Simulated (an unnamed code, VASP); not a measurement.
**Two plane-wave programs on Al**

INCAR

```
PREC = Accurate
ENCUT = 520
EDIFF = 1E-6
ISMEAR = -1
SIGMA = 0.1
LREAL = False
LASPH = True
NELM = 100
ALGO = Normal
ISIF = 2
LWAVE = False
LCHARG = False
NBANDS = 12
```

File KPOINTS:

```
Automatic mesh
0
Gamma
  9 9 13
```

POSCAR

```
Al
1.0
    4.5188008142      0.0000000000      0.0000000000
   -2.2594004071      3.9133962997      0.0000000000
    0.0000000000      0.0000000000      2.7958519765
Al
3
Direct
    1.0000000000      1.0000000000      0.0000000000
    0.3333333333      0.6666666667      0.5000000000
    0.6666666667      0.3333333333      0.5000000000
```

Input for the unnamed code:

```yaml
crystal:
  lattice:
    - [4.5188008142, 0.0, 0.0]
    - [-2.2594004071, 3.9133962997, 0.0]
    - [0.0, 0.0, 2.7958519765]
  atoms:
    - { symbol: Al, position: [1.0, 1.0, 0.0] }
    - { symbol: Al, position: [0.3333333333, 0.6666666667, 0.5] }
    - { symbol: Al, position: [0.6666666667, 0.3333333333, 0.5] }
hamiltonian:
  xc: lda
  pseudopotentials:
    kind: paw
    paw:
      Al: "pseudopotentials/Al.paw"
basis:
  ecutwfc: 420
  fft_grid_basis: typed
kpoints:
  mp_grid: { grid: [9, 9, 13], shift: [0, 0, 0] }
magnetization:
  spin_polarized: false
scf:
  occupations: { method: fermi_dirac, width: 0.1 }
  lower_state_search: "off"
output:
  stress: true
  write_density: true
  write_potential: true
  elf: true
  volumetric_format: npy
```

Alike in both runs: task single point; functional LDA; k mesh 9 × 9 × 13; occupations fermi-dirac, width 0.1 eV; no spin polarisation.

|  | VASP | unnamed code |
| --- | --- | --- |
| version | VASP 6.6.1 | unnamed code |
| potentials or method | VASP PAW LDA potentials, release 64 (Al), cutoff 520 eV | plane waves (420 eV) with PAW, scalar-relativistic |
| valence electrons in the cell | 9 | 9 |

|  | VASP | unnamed code | unnamed code less VASP |
| --- | --- | --- | --- |
| pressure (GPa) | 0.0 | -0.1 | -0.07 |
| traceless stress, the component that is largest in VASP (GPa) | -1.94 | -1.93 | +0.006 |

LDA's correlation is that of Perdew and Zunger in VASP and of Perdew and Wang (1992) in the unnamed code.
